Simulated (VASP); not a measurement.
Crystal: LiF.

```
Li F
1.0
     0.00000    2.34202    2.34202
     2.34202    0.00000    2.34202
     2.34202    2.34202    0.00000
Li F
1 1
Direct
  0.00000 0.00000 0.00000
  0.50000 0.50000 0.50000
```

| Item | Value |
| --- | --- |
| Program | VASP 6.6.1 |
| Task | relaxation of cell and atoms |
| Functional | PBEsol |
| Potentials or basis | VASP PAW PBE potentials, release 64 (Li_sv, F) |
| Cutoff | 600 eV |
| k mesh | 8 × 8 × 8 |
| Occupations | gaussian, width 0.1 eV |
| Spin | no spin polarisation |

At the start: pressure -13.2 GPa; volume 12.85 Å³/atom.

Task: Where does the relaxation end?

Result: Over 6 steps the energy falls by 299.4 meV/atom and the volume is 8.05 Å³/atom (-37.3 %); space group Fm-3m (No. 225, to 0.05 Å).

The path:
| step | energy change (eV) | largest force (eV/Å) | pressure (GPa) | volume (Å³) |
| --- | --- | --- | --- | --- |
| 1 | 0.0000 | 0.0000 | -13.19 | 25.69 |
| 2 | -0.3016 | 0.0000 | -12.31 | 21.96 |
| 3 | -0.3943 | 0.0000 | 25.39 | 12.95 |
| 4 | -0.5723 | 0.0000 | -5.45 | 17.50 |
| 5 | -0.5979 | 0.0000 | 1.25 | 15.82 |
| 6 | -0.5988 | 0.0000 | -0.20 | 16.10 |

Final structure:
```yaml
crystal:
  lattice:
    - [0.00000, 2.00414, 2.00414]
    - [2.00414, 0.00000, 2.00414]
    - [2.00414, 2.00414, 0.00000]
  atoms:
    - { symbol: Li, position: [0.00000, 0.00000, 0.00000] }
    - { symbol: F, position: [0.50000, 0.50000, 0.50000] }
```

Caveat: the cutoff is under 1.25 times the usual one of these potentials, so pressure, stress and relaxed cells hold a basis-set (Pulay) error; the volume moved by over 15 % at a fixed basis, so the end points are rough; the PAW data sets were made with another functional, which shifts forces and pressure a little.

The PBEsol cell relaxation behind this (2 atoms in its input) needed 27 s of wall time on one MPI rank of Intel Xeon Platinum 8488C (Sapphire Rapids). The command was `mpirun -np 1 vasp_std > vasp.out`. The host was shared with other jobs, which can slow a run.
